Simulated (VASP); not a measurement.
**PtSe2: single point with PBEsol+D3(BJ)**

PtSe2:

```
Pt Se
1.0
     4.01928    0.00000    0.00000
    -2.00964    2.99511    0.00000
     0.00000    0.00000    4.62967
Pt Se
1 2
Direct
  0.00000 0.00000 0.00000
  0.33333 0.66667 0.27215
  0.66667 0.33333 0.72785
```

This cell differs from its parent crystal: normal strain along x +0.0750, normal strain along y -0.0750.

```yaml
Program: VASP 6.6.1
Task: single point
Functional: PBEsol
Dispersion: D3(BJ)
Potentials_or_basis: VASP PAW PBE potentials, release 64 (Pt, Se)
Cutoff: 520 eV
k_mesh: 12 × 12 × 8
Occupations: gaussian, width 0.15 eV
Spin: no spin polarisation
Dipole_correction: no
Further_INCAR_settings: ALGO = Normal; EDIFF = 1e-06; NBANDS = 18
```

| Quantity | Value |
| --- | --- |
| Pressure | 3.5 GPa |
| Largest force | 0.963 eV/Å |
| Band gap on the k mesh | zero (bands 11 and 12 overlap by 1.10 eV) |
| Dispersion energy per atom | -0.467 eV |

Forces in eV/Å, atoms in the order of the input:
```
Pt   0.000  0.000  0.000
Se   0.000  0.901  0.338
Se   0.000 -0.901 -0.338
```

Stress tensor (GPa, compression positive):
```
-10.59   0.00   0.00
  0.00  17.50  10.71
  0.00  10.71   3.50
```

Levels at points of the mesh, in eV from the Fermi level:
| k point | band 9 | band 10 | band 11 | band 12 | band 13 | band 14 |
| --- | --- | --- | --- | --- | --- | --- |
| (0.00, 0.00, 0.00) | -1.23 | -0.66 | 0.84 | 1.00 | 1.04 | 3.13 |
| (0.50, 0.00, 0.00) | -3.26 | -3.07 | -2.79 | 0.36 | 3.01 | 5.87 |
| (0.00, 0.50, 0.00) | -3.35 | -3.31 | -2.77 | 0.95 | 2.59 | 4.41 |
| (0.00, 0.00, 0.50) | -2.08 | -1.61 | -1.44 | 2.36 | 2.53 | 4.91 |
| (0.50, 0.00, 0.50) | -3.06 | -2.08 | -0.73 | 0.69 | 1.86 | 4.98 |
| (0.00, 0.50, 0.50) | -3.31 | -2.70 | -1.48 | 0.18 | 1.41 | 4.90 |

It took 110 s on 1 thread of Intel(R) Xeon(R) 6975P-C (Granite Rapids), on a shared host, peak memory 0.43 GiB.

Caveat: the cell differs from its parent crystal (normal strain along x +0.0750, normal strain along y -0.0750); the stress differs along the axes, from -11 to 18 GPa; the PAW data sets were made with another functional, which shifts forces and pressure a little; spin-orbit coupling is left out, which moves the levels of the heavy elements.
